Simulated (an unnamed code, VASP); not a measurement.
**GaP: VASP beside the unnamed code**

```
CELL_PARAMETERS angstrom
3.88110 0.00000 0.00000
-1.94055 3.36113 0.00000
0.00000 0.00000 18.29081
ATOMIC_POSITIONS crystal
Ga 0.33333 0.66667 0.26764
Ga 0.00000 0.00000 0.50139
P 0.66667 0.33333 0.24603
P 0.66667 0.33333 0.47977
```

Alike in both runs: task single point; functional PBE; dispersion D3(BJ); k mesh 9 × 9 × 1; occupations gaussian, width 0.05 eV; no spin polarisation.

|  | VASP | unnamed code |
| --- | --- | --- |
| version | VASP 6.6.1 | unnamed code |
| potentials or method | VASP PAW PBE potentials, release 64 (Ga_d, P), cutoff 400 eV | scalar-relativistic, plane waves, PAW |
| valence electrons in the cell | 36 | 36 |

|  | VASP | unnamed code | unnamed code less VASP |
| --- | --- | --- | --- |
| gap on the k mesh at the Fermi level (eV) | 0.94 | 0.92 | -0.015 |
| least direct gap on the mesh (eV) | 1.33 | 1.33 | -0.009 |
| rms of the force components (eV/Å) | 0.019 | 0.017 | -0.0026 |

The unnamed code's warnings: xc potential rough in thin density.

Cost of the runs:

- unnamed code: 6.8 s of wall time on 1 thread of an Arm Neoverse V2, started by `dft run input.yaml --threads 1 --pin off --max-ram 3072MiB --backend cpu --events-out ev --progress --plain --runs-dir out`.

Each run was timed once on a host shared with other jobs, which can slow it. A time includes anything else that the run computed. The unnamed code was a development build.
